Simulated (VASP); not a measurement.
# ZnSiP2 (I-42d) in VASP: notebook, part 2 of 2

VASP 6.6.1. Earlier steps stand in the parts before.

**4. Single point, PBE**

The input, INCAR:

```
  ALGO = Normal
  EDIFF = 1E-6
  ENCUT = 500
  GGA = PE
  GGA_COMPAT = False
  ISIF = 2
  ISMEAR = -1
  LASPH = True
  LCHARG = True
  LELF = True
  LREAL = False
  LVHAR = True
  LWAVE = False
  NBANDS = 36
  NELM = 120
  PREC = Accurate
  SIGMA = 0.05
```

The input, KPOINTS:

```
k-points
0
Gamma
  7 7 7
```

The input, POSCAR:

```
ZnSiP2
1.0
   -2.7089434822      2.7089434822      5.2689390038
    2.7089434822     -2.7089434822      5.2689390038
    2.7089434822      2.7089434822     -5.2689390038
Zn P Si
2 4 2
Direct
    0.7500000000      0.2500000000      0.5000000000
    0.0000000000      0.0000000000      0.0000000000
    0.1422167863      0.6250000000      0.0172167863
    0.6077832137      0.1250000000      0.9827832137
    0.8750000000      0.8577832137      0.4827832137
    0.3750000000      0.3922167863      0.5172167863
    0.2500000000      0.7500000000      0.5000000000
    0.5000000000      0.5000000000      0.0000000000
```

Potentials or basis: VASP PAW PBE potentials, release 64 (Zn, P, Si).

Launch:

```sh
cat potpaw_PBE.64/Zn/POTCAR potpaw_PBE.64/P/POTCAR potpaw_PBE.64/Si/POTCAR > POTCAR
mpirun -np 1 vasp_std > vasp.out
```

OUTCAR:

```text
EDIFF = 1E-6
   ENCUT = 500
   GGA = PE
   ISIF = 2
   ISMEAR = -1
   LASPH = True
   LREAL = False
   NELM = 120
   PREC = Accurate

 ion  position               nearest neighbor table
   1  0.750  0.250  0.500-   5 2.38   4 2.38   6 2.38   3 2.38
   2  0.000  0.000  0.000-   4 2.38   5 2.38   6 2.38   3 2.38
   3  0.142  0.625  0.017-   7 2.27   8 2.27   2 2.38   1 2.38
   4  0.608  0.125  0.983-   7 2.27   8 2.27   1 2.38   2 2.38
   5  0.875  0.858  0.483-   7 2.27   8 2.27   2 2.38   1 2.38
   6  0.375  0.392  0.517-   7 2.27   8 2.27   1 2.38   2 2.38
   7  0.250  0.750  0.500-   3 2.27   4 2.27   5 2.27   6 2.27
   8  0.500  0.500  0.000-   3 2.27   4 2.27   5 2.27   6 2.27

  LATTYP: Found a body centered tetragonal cell.
 ALAT       =     5.4178869644
 C/A-ratio  =     1.9450162170

  Lattice vectors:

 A1 = (  -2.7089434822,   2.7089434822,   5.2689390038)
 A2 = (   2.7089434822,  -2.7089434822,   5.2689390038)
 A3 = (   2.7089434822,   2.7089434822,  -5.2689390038)

Analysis of symmetry for initial positions (statically):
[... 191 lines left out ...]
 Fermi energy:         5.0881554521

 k-point     1 :       0.0000    0.0000    0.0000
  band No.  band energies     occupation
      1      -8.4731      2.00000
      2      -5.6135      2.00000
      3      -5.6094      2.00000
      4      -5.6094      2.00000
      5      -4.0835      2.00000
      6      -2.3080      2.00000
[... 925 lines left out ...]
     35       9.5326      0.00000
     36       9.8720      0.00000

 [... further k-points ...]

------------------------ aborting loop because EDIFF is reached ----------------------------------------

  FORCE on cell =-STRESS in cart. coord.  units (eV):
  Direction    XX          YY          ZZ          XY          YZ          ZX
  --------------------------------------------------------------------------------------
  -------------------------------------------------------------------------------------
  Total        0.0343811      0.0343811      0.0317491      0.0000000     -0.0000000      0.0000000
  in kB        0.3561621      0.3561621      0.3288959      0.0000000     -0.0000000      0.0000000
  external PRESSURE =       0.3470734 kB  Pullay stress =       0.0000000 kB

 VOLUME and BASIS-vectors are now :
 -----------------------------------------------------------------------------
  energy-cutoff  :      500.00
  volume of cell :      154.66
      direct lattice vectors                 reciprocal lattice vectors
    -2.708943482  2.708943482  5.268939004     0.000000000  0.184573803  0.094895765
     2.708943482 -2.708943482  5.268939004     0.184573803  0.000000000  0.094895765
     2.708943482  2.708943482 -5.268939004     0.184573803  0.184573803  0.000000000

 POSITION                                       TOTAL-FORCE (eV/Angst)
 -----------------------------------------------------------------------------------
      0.00000      2.70894      2.63447        -0.000000      0.000000     -0.000000
      0.00000      0.00000      0.00000        -0.000000      0.000000     -0.000000
      1.35447     -1.26119      3.95170         0.000000      0.034480      0.000000
      1.35447      3.97014     -1.31723        -0.000000     -0.034480     -0.000000
      1.26119      1.35447      6.58617        -0.034480     -0.000000     -0.000000
      1.44775      1.35447      1.31723         0.034480      0.000000      0.000000
      2.70894      0.00000      2.63447        -0.000000     -0.000000      0.000000
      0.00000      0.00000      5.26894        -0.000000      0.000000      0.000000
 -----------------------------------------------------------------------------------
    total drift:                                0.000001      0.000001     -0.000002

  FREE ENERGIE OF THE ION-ELECTRON SYSTEM (eV)
  ---------------------------------------------------
  free  energy   TOTEN  =       -37.2050239889 eV

  energy  without entropy=      -37.2050239615  energy(sigma->0) =      -37.20502398
```

stdout:

```text
POSCAR found type information on POSCAR ZnP Si
 POSCAR found :  3 types and       8 ions
 scaLAPACK will be used
 LDA part: xc-table for (Slater+PW92), standard interpolation
 POSCAR, INCAR and KPOINTS ok, starting setup
 FFT: planning ... GRIDC
 FFT: planning ... GRID_SOFT
 FFT: planning ... GRID
 WAVECAR not read
 entering main loop
```

Wall time 2.1 min (1 thread of Intel Xeon 6975P-C (Granite Rapids), shared host); peak memory 0.42 GiB.

What came out:

```
Free energy            : -37.2050 eV
Pressure               : 0.0 GPa
Largest force          : 0.034 eV/Å
Band gap on the k mesh : 1.36 eV
```

Forces on the atoms (eV/Å):
```
Zn   0.000  0.000  0.000
Zn   0.000  0.000  0.000
P    0.000  0.034  0.000
P    0.000 -0.034  0.000
P   -0.034  0.000  0.000
P    0.034  0.000  0.000
Si   0.000  0.000  0.000
Si   0.000  0.000  0.000
```

**5. Single point, PBE**

The input, INCAR:

```
SYSTEM = ZnSiP2
ALGO = Normal ; EDIFF = 1E-6
ENCUT = 500 ; GGA = PE
GGA_COMPAT = .False. ; ISIF = 2
ISMEAR = -1 ; LASPH = .True.
LCHARG = .True. ; LELF = .True.
LREAL = .False. ; LVHAR = .True.
LWAVE = .False. ; NBANDS = 36
NELM = 120 ; PREC = Accurate
SIGMA = 0.05
```

The input, KPOINTS:

```
k-points
0
Gamma
  7 7 7
  0 0 0
```

The input, POSCAR:

```
ZnSiP2
1.0
   -2.7088722277      2.7088722277      5.2689556234
    2.7088722277     -2.7088722277      5.2689556234
    2.7088722277      2.7088722277     -5.2689556234
Zn P Si
2 4 2
Direct
    0.7500000000      0.2500000000      0.5000000000
    0.0000000000      0.0000000000      0.0000000000
    0.1421482224      0.6250000000      0.0171482224
    0.6078517776      0.1250000000      0.9828517776
    0.8750000000      0.8578517776      0.4828517776
    0.3750000000      0.3921482224      0.5171482224
    0.2500000000      0.7500000000      0.5000000000
    0.5000000000      0.5000000000      0.0000000000
```

Launch:

```sh
cat potpaw_PBE.64/Zn/POTCAR potpaw_PBE.64/P/POTCAR potpaw_PBE.64/Si/POTCAR > POTCAR
mpirun -np 1 vasp_std > vasp.out
```

Wall time 2.1 min (1 thread of Intel Xeon 6975P-C (Granite Rapids), shared host); peak memory 0.42 GiB.

The run converged. Its results:

```yaml
Free_energy: -37.2050 eV
Pressure: 0.0 GPa
Largest_force: 0.039 eV/Å
Band_gap_on_the_k_mesh: 1.36 eV
```

Forces in eV/Å, atoms in the order of the input:
```
Zn   0.000  0.000  0.000
Zn   0.000  0.000  0.000
P    0.000  0.039  0.000
P    0.000 -0.039  0.000
P   -0.039  0.000  0.000
P    0.039  0.000  0.000
Si   0.000  0.000  0.000
Si   0.000  0.000  0.000
```

Levels at points of the mesh, in eV from the valence-band top:
| k point | band 24 | band 25 | band 26 | band 27 | band 28 | band 29 |
| --- | --- | --- | --- | --- | --- | --- |
| (0.00, 0.00, 0.00) | -0.13 | -0.13 | 0.00 | 1.36 | 1.91 | 2.43 |
